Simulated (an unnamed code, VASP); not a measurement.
**One calculation of Zn36H9C3NO36, two programs**

```xyz
85
Lattice="9.7500 0.0000 0.0000 0.0000 10.4140 0.0000 0.0000 0.0000 22.0674" Properties=species:S:1:pos:R:3 pbc="T T T"
Zn    1.6250    0.0000    2.5000
Zn    0.0000    2.6035    3.4382
Zn   -0.0088    0.0224    5.3580
Zn    1.6200    2.6405    6.2212
Zn    1.6218    0.0065    8.2404
Zn    0.0028    2.8527    8.7842
Zn    1.6250    5.2070    2.5000
Zn    0.0000    7.8105    3.4382
Zn   -0.0016    5.2451    5.3588
Zn    1.6550    7.8494    6.2740
Zn    1.6309    5.2638    8.2411
Zn    0.0192    8.0365    8.7582
Zn    4.8750    0.0000    2.5000
Zn    3.2500    2.6035    3.4382
Zn    3.2486    0.0205    5.3605
Zn    4.8792    2.6380    6.2216
Zn    4.8695    0.0070    8.2463
Zn    3.2475    2.7948    8.7521
Zn    4.8750    5.2070    2.5000
Zn    3.2500    7.8105    3.4382
Zn    3.2502    5.2352    5.3550
Zn    4.8482    7.8518    6.2687
Zn    4.8684    5.2592    8.2364
Zn    3.2651    7.9589    9.1461
Zn    8.1250    0.0000    2.5000
Zn    6.5000    2.6035    3.4382
Zn    6.5058    0.0222    5.3582
Zn    8.1247    2.6470    6.2326
Zn    8.1213    0.0382    8.2892
Zn    6.4944    2.8537    8.7834
Zn    8.1250    5.2070    2.5000
Zn    6.5000    7.8105    3.4382
Zn    6.5031    5.2446    5.3588
Zn    8.1270    7.8534    6.2150
Zn    8.1265    5.2486    8.2766
Zn    6.4928    8.0358    8.7540
O     1.6250    1.9630    2.5000
O     0.0000    4.5665    3.4382
O    -0.0067    1.9992    5.3566
O     1.6231    4.6196    6.2837
O     1.6056    2.0018    8.1583
O     0.0124    4.6804    9.1452
O     1.6250    7.1700    2.5000
O     0.0000    9.7735    3.4382
O     0.0170    7.2168    5.3683
O     1.6170    9.8283    6.2689
O     1.6658    7.2378    8.1944
O    -0.0003    9.8617    9.1444
O     4.8750    1.9630    2.5000
O     3.2500    4.5665    3.4382
O     3.2494    1.9991    5.3587
O     4.8771    4.6170    6.2817
O     4.8908    2.0013    8.1599
O     3.2475    4.6260    9.1055
O     4.8750    7.1700    2.5000
O     3.2500    9.7735    3.4382
O     3.2508    7.2033    5.3516
O     4.8805    9.8302    6.2720
O     4.8504    7.2334    8.1864
O     3.2433    9.8711    9.0692
O     8.1250    1.9630    2.5000
O     6.5000    4.5665    3.4382
O     6.5063    1.9991    5.3564
O     8.1258    4.6261    6.2970
O     8.1235    2.0215    8.1814
O     6.4890    4.6805    9.1398
O     8.1250    7.1700    2.5000
O     6.5000    9.7735    3.4382
O     6.4869    7.2164    5.3677
O     8.1234    9.8324    6.3045
O     8.1312    7.2246    8.1618
O     6.4933    9.8593    9.1478
N     3.2966    7.5058   11.2077
C     1.9163    7.1795   11.6211
C     4.1949    6.3809   11.5419
C     3.7502    8.7352   11.8939
H     1.5755    6.2777   11.0972
H     1.8687    7.0021   12.7102
H     1.2557    8.0224   11.3752
H     3.8617    5.4827   11.0079
H     4.1973    6.2048   12.6322
H     5.2171    6.6171   11.2221
H     3.1023    9.5699   11.6071
H     4.7707    8.9767   11.5721
H     3.7335    8.5895   12.9880
```

Alike in both runs: task single point; functional PBEsol; k mesh 1 × 1 × 1; occupations gaussian, width 0.03 eV; no spin polarisation.

|  | VASP | unnamed code |
| --- | --- | --- |
| version | VASP 6.6.1 | unnamed code |
| potentials or method | VASP PAW PBE potentials, release 64 (Zn, O, N, C, H) | scalar-relativistic, plane waves, PAW |
| plane-wave cutoff (eV) | 520 | 420 |
| valence electrons in the cell | 674 | 674 |

```csv
,VASP,unnamed code,unnamed code less VASP
rms of the force components (eV/Å),0.358,0.368,+0.0101
```

VASP's potentials were made for PBE, not for PBEsol.

Run times:

|  | VASP | unnamed code |
| --- | --- | --- |
| wall time | not given | 2 s |
| run on | 4 cores (one MPI rank each) | 4 threads |
| processor | Intel Xeon Platinum 8375C (Ice Lake) | AMD EPYC 7R13 (Zen 3) |
| GPUs | none | 1 NVIDIA H100 GPU |
| launch command | `mpirun -np 4 vasp_gam > vasp.out` | not recorded |

Each run was timed once on a shared host, so it is rough. A time includes anything else that the run computed. The unnamed code was a development build. These times show the scale of the cost.
